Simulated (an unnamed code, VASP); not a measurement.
## Two plane-wave programs on InP

The input POSCAR:

```
InP
1.0
    0.0158530838      2.9548717924      2.9548717924
    2.9548717924      0.0158530838      2.9548717924
    2.9548717924      2.9548717924      0.0158530838
In P
1 1
Direct
    0.0004865030      0.0004865030      0.0004865030
    0.2495134970      0.2495134970      0.2495134970
```

The input INCAR.step1:

```
SYSTEM = InP
ALGO = Normal ; EDIFF = 1E-4
ENCUT = 520 ; GGA = PE
ISMEAR = 0 ; LASPH = .TRUE.
LCHARG = .FALSE. ; LREAL = .FALSE.
LWAVE = .TRUE. ; NBANDS = 16
NELM = 60 ; PREC = Accurate
SIGMA = 0.01
```

INCAR.step2

```
SYSTEM = InP
ALGO = Normal ; EDIFF = 1E-6
ENCUT = 520 ; ISIF = 2
ISMEAR = 0 ; ISTART = 1
LASPH = .TRUE. ; LCHARG = .FALSE.
LMIXTAU = .TRUE. ; LREAL = .FALSE.
LWAVE = .FALSE. ; METAGGA = R2SCAN
NBANDS = 16 ; NELM = 60
PREC = Accurate ; SIGMA = 0.01
```

KPOINTS

```
k-points
0
G
  8 8 8
  0 0 0
```

Input for the unnamed code:

```yaml
crystal:
  lattice:
    - [0.0158530838, 2.9548717924, 2.9548717924]
    - [2.9548717924, 0.0158530838, 2.9548717924]
    - [2.9548717924, 2.9548717924, 0.0158530838]
  atoms:
    - { symbol: In, position: [0.000486503, 0.000486503, 0.000486503] }
    - { symbol: P, position: [0.249513497, 0.249513497, 0.249513497] }
kpoints:
  mp_grid: { grid: [8, 8, 8] }
  band_path:
    path:
      - [0.0, 0.0, 0.0]
      - [-0.5, -0.5, 0.0]
      - [-0.375, -0.375, 0.25]
      - [-0.375, 0.0, 0.375]
      - [0.0, 0.0, 0.5]
      - [-0.5, -0.25, 0.25]
    npoints: 1
hamiltonian:
  xc: r2scan
scf:
  occupations: { method: fixed }
  n_extra_bands: 4
output:
  forces: true
  stress: true
  eigenvalues: true
```

Change from the starting cell: epitaxial_111 strain -0.5%.

Alike in both runs: task single point; functional r2SCAN; k mesh 8 × 8 × 8; no spin polarisation.

|  | VASP | unnamed code |
| --- | --- | --- |
| version | VASP 6.6.1 | unnamed code |
| potentials or method | VASP PAW PBE potentials, release 64 (In_d, P) | plane waves, PAW |
| plane-wave cutoff (eV) | 520 | 500 |
| occupations | gaussian, width 0.01 eV | fixed |
| valence electrons in the cell | 18 | 18 |

The unnamed code gave:

| Property | Result |
| --- | --- |
| gap on the k mesh at the Fermi level (eV) | 1.05 |
| pressure (GPa) | 0.5 |
| traceless stress, the component that is largest in VASP (GPa) | -0.24 |
| rms of the force components (eV/Å) | 0.004 |

**Question.** Estimate VASP's values.

**Answer.** gap on the k mesh at the Fermi level (eV): 1.05; pressure (GPa): 0.3; traceless stress, the component that is largest in VASP (GPa): -0.24; rms of the force components (eV/Å): 0.004.

VASP's potentials were made for PBE, not for r2SCAN. Atom by atom the forces differ by 0.000 eV/Å (rms over components).
